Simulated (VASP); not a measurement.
# Ga2O3 (P1) in VASP: notebook, part 2 of 2

VASP 6.6.1. The steps go on from the part before.

### 3 Single point, PBE

INCAR reads:

```
SYSTEM = Ga2O3
PREC     = Accurate       ! precision mode
ENCUT    = 600            ! plane-wave cutoff, eV
EDIFF    = 1E-6           ! SCF threshold, eV
ISMEAR   = -1             ! smearing method
SIGMA    = 0.05           ! smearing width, eV
LREAL    = .FALSE.        ! projectors in reciprocal space
LASPH    = .TRUE.         ! aspherical terms in the spheres
NELM     = 120            ! most SCF steps
ALGO     = Normal         ! electronic algorithm
ISIF     = 2              ! what is computed and relaxed
LWAVE    = .FALSE.        ! write WAVECAR
LCHARG   = .FALSE.        ! write CHGCAR
GGA      = PE             ! functional
NBANDS   = 55             ! bands
GGA_COMPAT= .FALSE.
```

KPOINTS reads:

```
Automatic mesh
0
G
  4 4 4
  0 0 0
```

POSCAR reads:

```
Ga2O3
1.0
    2.4912496600      1.4383236600      4.4776700000
   -2.4912496600      1.4383236600      4.4776700000
    0.0000000000     -2.8766473200      4.4776700000
Ga O
4 6
Direct
    0.3275383300      0.3730255000      0.4339260900
    0.1226850000      0.1996506100      0.1309869800
    0.6575711600      0.6681613400      0.6067828300
    0.8117986800      0.8606050300      0.8644208700
    0.5719675800      0.9374977000      0.2597667500
    0.2931015800      0.5446146900      0.8991745800
    0.9691647800      0.1972850700      0.5753189600
    0.4882741500      0.0028275800      0.7620414600
    0.7493726300      0.4250905300      0.0293894900
    0.0085261100      0.7912419500      0.4381919900
```

Potentials or basis: VASP PAW PBE potentials, release 64 (Ga_d, O).

Run with:

```
$ cat potpaw_PBE.64/Ga_d/POTCAR potpaw_PBE.64/O/POTCAR > POTCAR
$ mpirun -np 1 vasp_std > vasp.out
```

OUTCAR:

```text
SYSTEM = Ga2O3
   PREC = Accurate
   ENCUT = 600
   EDIFF = 1E-6
   ISMEAR = -1
   LREAL = .FALSE.
   LASPH = .TRUE.
   NELM = 120
   ISIF = 2
   GGA = PE

 ion  position               nearest neighbor table
   1  0.328  0.373  0.434-   8 1.89  10 1.90   9 2.09   7 2.16   5 2.37   3 2.77
   2  0.123  0.200  0.131-   9 1.87   6 1.95   7 2.02  10 2.04   8 2.11   5 2.27   4 2.76   4 2.88

   3  0.658  0.668  0.607-   5 1.71   6 1.87  10 1.89   8 1.92   9 2.06   7 2.13   4 2.72   1 2.77

   4  0.812  0.861  0.864-   8 1.72   7 1.85   5 1.89  10 2.05   9 2.12   6 2.18   3 2.72   2 2.76
                             2 2.88
   5  0.572  0.937  0.260-   3 1.71   4 1.89   2 2.27   1 2.37
   6  0.293  0.545  0.899-   3 1.87   2 1.95   4 2.18
   7  0.969  0.197  0.575-   4 1.85   2 2.02   3 2.13   1 2.16
   8  0.488  0.003  0.762-   4 1.72   1 1.89   3 1.92   2 2.11
   9  0.749  0.425  0.029-   2 1.87   3 2.06   1 2.09   4 2.12
  10  0.009  0.791  0.438-   3 1.89   1 1.90   2 2.04   4 2.05

  LATTYP: Found a trigonal (rhomboedric) cell.
 ALAT       =     5.3220887298
 COS(alpha) =     0.5617718432

  Lattice vectors:

 A1 = (   2.4912496600,   1.4383236600,   4.4776700000)
 A2 = (  -2.4912496600,   1.4383236600,   4.4776700000)
 A3 = (   0.0000000000,  -2.8766473200,   4.4776700000)

Analysis of symmetry for initial positions (statically):
=====================================================================
 Subroutine PRICEL returns:
 Original cell was already a primitive cell.

 Routine SETGRP: Setting up the symmetry group for a
 trigonal (rhombohedral) supercell.

 Subroutine GETGRP returns: Found  1 space group operations
 (whereof  1 operations were pure point group operations)
 out of a pool of 12 trial point group operations.

The static configuration has the point symmetry C_1 .

Analysis of symmetry for dynamics (positions and initial velocities):
=====================================================================
[... 153 lines left out ...]
   AEXX    =    0.0000 exact exchange contribution
   IVDW    =     0    specifies the selected vdW correction
   LEPSILON=     F    determine dielectric tensor
   LRPA    =     F    only Hartree local field effects (RPA)
 non-spin polarized calculation
  energy-cutoff  :      600.00
  volume of cell :       96.27
 maximum number of plane-waves:      3233
 NGX is ok and might be reduce to    48

 number of electron      87.9999997 magnetization

 Free energy of the ion-electron system (eV)
  ---------------------------------------------------
  ext. energy  EPLUGINS =         0.00000000
  ---------------------------------------------------
  free energy    TOTEN  =       -55.65150249 eV

  energy without entropy =      -55.65150249  energy(sigma->0) =      -55.65150249

 E-fermi :   5.9758     XC(G=0): -12.2156

 val. band max:        5.0420252119   @ k =   0.0000   0.0000   0.0000
 cond. band min:       6.8429675547   @ k =   0.0000   0.0000   0.0000
 fundamental gap:      1.8009423428
 Fermi energy:         5.9758048809

 k-point     1 :       0.0000    0.0000    0.0000
  band No.  band energies     occupation
      1     -15.0496      2.00000
      2     -13.2911      2.00000
      3     -12.7273      2.00000
      4     -12.3211      2.00000
      5     -12.1682      2.00000
      6     -11.6805      2.00000
[... 1381 lines left out ...]
     54      16.6271      0.00000
     55      17.0536      0.00000

 [... further k-points ...]

------------------------ aborting loop because EDIFF is reached ----------------------------------------

  FORCE on cell =-STRESS in cart. coord.  units (eV):
  Direction    XX          YY          ZZ          XY          YZ          ZX
  --------------------------------------------------------------------------------------
  -------------------------------------------------------------------------------------
  Total       15.3476085      9.6912075     13.4926588     -2.3124726     -2.0560712      5.1943214
  in kB      255.4312833    161.2914199    224.5592291    -38.4866366    -34.2193320     86.4494410
  external PRESSURE =     213.7606441 kB  Pullay stress =       0.0000000 kB

 VOLUME and BASIS-vectors are now :
 -----------------------------------------------------------------------------
  energy-cutoff  :      600.00
  volume of cell :       96.27
      direct lattice vectors                 reciprocal lattice vectors
     2.491249660  1.438323660  4.477670000     0.200702486  0.115875634  0.074443479
    -2.491249660  1.438323660  4.477670000    -0.200702486  0.115875634  0.074443479
     0.000000000 -2.876647320  4.477670000     0.000000000 -0.231751269  0.074443479

 POSITION                                       TOTAL-FORCE (eV/Angst)
 -----------------------------------------------------------------------------------
     -0.11332     -0.24061      5.07987         0.838927      2.050532     -1.626016
     -0.19174      0.08682      2.02983         1.785204     -1.195852      1.048641
     -0.02638      0.16133      8.65317         2.208926     -3.629413     -1.421001
     -0.12159     -0.08118     11.35906         3.500118     -0.189331      4.363796
     -0.91063      1.42384      7.92204        -1.746325      2.673031     -2.902017
     -0.62658     -1.38170      7.77722        -1.554020     -2.017082     -1.689205
      1.92295      0.02274      7.79907        -1.859024      2.702682      1.676613
      1.20937     -1.48576      5.61116        -6.417544     -0.727296     -1.700860
      0.80787      1.60471      5.39045        -0.292928     -1.162655      1.745388
     -1.94994     -0.11020      5.54318         3.536665      1.495384      0.504661
 -----------------------------------------------------------------------------------
    total drift:                               -0.000330     -0.000439     -0.000120

  FREE ENERGIE OF THE ION-ELECTRON SYSTEM (eV)
  ---------------------------------------------------
  free  energy   TOTEN  =       -55.6515024886 eV

  energy  without entropy=      -55.6515024868  energy(sigma->0) =      -55.65150249
```

Run time: 7.8 min. Hardware: 1 thread of Oxide Virtual Turin-like, shared host; peak memory 0.37 GiB.

What came out:

- Free energy: -55.6515 eV
- Pressure: 21.4 GPa
- Largest force: 6.679 eV/Å
- Band gap on the k mesh: 1.80 eV

Forces in eV/Å, atoms in the order of the input:
```
Ga   0.839  2.051 -1.626
Ga   1.785 -1.196  1.049
Ga   2.209 -3.629 -1.421
Ga   3.500 -0.189  4.364
O   -1.746  2.673 -2.902
O   -1.554 -2.017 -1.689
O   -1.859  2.703  1.677
O   -6.418 -0.727 -1.701
O   -0.293 -1.163  1.745
O    3.537  1.495  0.505
```

Stress tensor (GPa, compression positive):
```
25.54 -3.85  8.64
-3.85 16.13 -3.42
 8.64 -3.42 22.46
```

Levels at points of the mesh, in eV from the valence-band top:
```
           k point  band 40  band 41  band 42  band 43  band 44  band 45  band 46  band 47  band 48  band 49
(0.00, 0.00, 0.00)    -0.82    -0.69    -0.43    -0.21     0.00     1.80     5.29     6.10     8.00     8.26
(0.50, 0.00, 0.00)    -1.37    -1.11    -0.81    -0.58    -0.21     4.22     5.28     6.18     6.47     7.91
(0.00, 0.50, 0.00)    -1.36    -1.26    -0.78    -0.50    -0.26     3.98     5.57     5.93     7.10     8.01
(0.00, 0.00, 0.50)    -1.25    -0.82    -0.80    -0.50    -0.29     4.48     5.41     5.81     6.99     7.72
(0.50, 0.50, 0.00)    -1.29    -1.22    -0.81    -0.45    -0.15     4.64     5.94     6.76     6.85     7.71
(0.50, 0.00, 0.50)    -1.29    -0.78    -0.60    -0.58    -0.32     4.21     5.84     6.64     6.84     7.87
(0.00, 0.50, 0.50)    -1.48    -0.84    -0.68    -0.52    -0.22     4.76     5.32     6.53     6.91     7.50
(0.50, 0.50, 0.50)    -1.48    -1.00    -0.88    -0.21    -0.03     3.94     5.22     6.73     7.21     8.28
```

Caveat: the stress differs along the axes, from 16 to 26 GPa; forces of over 1 eV/Å act on the atoms, so gaps and moduli don't describe the material at rest.
